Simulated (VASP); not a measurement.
Runs of VASP 6.6.1 on NdGaO2. The structure is that of space group P6/mmm (No. 191), or close to it. The cells are those of the table. The cell was generated, and may not be a known phase.

```tsv
task	cell	k mesh	gap on the mesh (eV)	pressure (GPa)	relaxed volume (Å³/atom)
relaxation of cell and atoms	relaxed from a = 3.844, b = 3.844, c = 5.713 Å, angles 90.0, 90.0, 120.0°, 4 atoms	6 × 6 × 4	none	0.2	18.00
relaxation of cell and atoms	relaxed from a = 3.815, b = 3.815, c = 5.713 Å, angles 90.0, 90.0, 120.0°, 4 atoms	12 × 12 × 8	none	0.0	(a)
single point	a = 3.815, b = 3.815, c = 5.713 Å, angles 90.0, 90.0, 120.0°, 4 atoms	6 × 6 × 4	none	0.2	-
single point	a = 3.844, b = 3.844, c = 5.713 Å, angles 90.0, 90.0, 120.0°, 4 atoms	6 × 6 × 4	none	-1.0	-
single point	a = 3.816, b = 3.816, c = 5.720 Å, angles 90.0, 90.0, 120.0°, 4 atoms	12 × 12 × 8	none	0.2	-
```

Alike in all rows: level PBE; potentials or basis VASP PAW PBE potentials, release 64 (Nd_3, Ga_d, O), 4f in core; no spin polarisation; smearing gaussian 0.1 eV.

Task: Estimate the missing entries.

Result: (a) 18.07.

Caveats: spin-orbit coupling is left out, which moves the levels of the heavy elements; the 4f electrons are frozen in the core, so they carry no moment and show no levels; the run has no spin polarisation.

A k mesh can miss the band edges, and the runs leave out spin-orbit coupling on Ga, Nd.

A gap of «none» marks levels without a gap at the run's occupations.

Wall time of the runs with 4 atoms in the input: PBE single point (3 runs), 37 s to 2.7 min each; PBE cell relaxation (2 runs), 68 s to 5 min each. They ran on one MPI rank of Intel Xeon Platinum 8375C (Ice Lake). Launch command: `mpirun -np 1 vasp_std > vasp.out`. The times give a sense of scale, and aren't a controlled comparison. The hosts were shared with other jobs.
